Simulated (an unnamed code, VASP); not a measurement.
Two plane-wave programs on As

```
As
1.0
     6.26106    0.00000    0.00000
    -3.13053    5.42224    0.00000
     0.00000    0.00000   19.60000
As
6
Direct
  0.66667 0.66667 0.55357
  0.33355 0.99902 0.55357
  0.00120 0.33367 0.55357
  0.33385 0.33273 0.62290
  0.00004 0.66640 0.62292
  0.66753 0.00023 0.62290
```

Alike in both runs: task single point; functional r2SCAN; dispersion rVV10; k mesh 6 × 6 × 1; occupations gaussian, width 0.04 eV; no spin polarisation.

|  | VASP | unnamed code |
| --- | --- | --- |
| version | VASP 6.6.1 | unnamed code |
| potentials or method | VASP PAW PBE potentials, release 64 (As) | scalar-relativistic, plane waves, PAW |
| plane-wave cutoff (eV) | 440 | 500 |
| valence electrons in the cell | 30 | 90 |

|  | VASP | unnamed code | unnamed code less VASP |
| --- | --- | --- | --- |
| gap on the k mesh at the Fermi level (eV) | 2.07 | 2.06 | -0.004 |
| least direct gap on the mesh (eV) | 2.38 | 2.40 | +0.019 |
| rms of the force components (eV/Å) | 0.048 | 0.014 | -0.0346 |

VASP's potentials were made for PBE, not for r2SCAN. Atom by atom the forces differ by 0.055 eV/Å (rms over components). VASP's potentials hold 30 valence electrons a cell and the unnamed code's 90, so a difference there can come from the potentials and not from the codes. The unnamed code's warnings: xc potential rough in thin density.

How long it took:

|  | VASP | unnamed code |
| --- | --- | --- |
| wall time | not given | 52 s |
| run on | 1 core | 4 threads |
| processor | virtual AMD Turin | Intel Xeon 6975P-C (Granite Rapids) |
| launch command | `mpirun -np 1 vasp_std > vasp.out` | `dft run input.yaml --threads 4 --pin off --max-ram 10240MiB --backend cpu --events-out ev --progress --plain --runs-dir out` |

Each time is that of a single run on a shared host, so it is rough. A time includes anything else that the run computed. The unnamed code was a development build. These times show the scale of the cost.
